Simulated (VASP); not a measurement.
Ta, 1 atom in the cell. The structure is cubic, space group Im-3m (No. 229). The conventional cell has a = 3.303 Å, b = 3.303 Å, c = 3.303 Å, α = 90.00°, β = 90.00°, γ = 90.00°. Ta (site symmetry m-3m) has 14 Ta at 2.86 to 3.30 Å within 3.8 Å. 

* Program: VASP 6.6.1
* Task: single point
* Functional: PBE
* Potentials or basis: VASP PAW PBE potentials, release 64 (Ta_pv)
* Cutoff: 500 eV
* k mesh: 14 × 14 × 14
* Occupations: gaussian, width 0.1 eV
* Spin: no spin polarisation
* Dipole correction: no
* Further INCAR settings: ALGO = Normal; EDIFF = 1e-06; NBANDS = 12

Potentials or basis: VASP PAW PBE potentials, release 64 (Ta_pv).

The run is started by

```bash
$ cat potpaw_PBE.64/Ta_pv/POTCAR > POTCAR
$ mpirun -np 1 vasp_std > vasp.out
```

Hardware: 1 thread of Intel Xeon 8481C, on a shared host.

Question: How long does it take, and how much memory?

Answer: It took 9.1 s on 1 thread of Intel Xeon 8481C, with other jobs on the host, peak memory 0.15 GiB. Counts: scf iterations 11, k points 104.
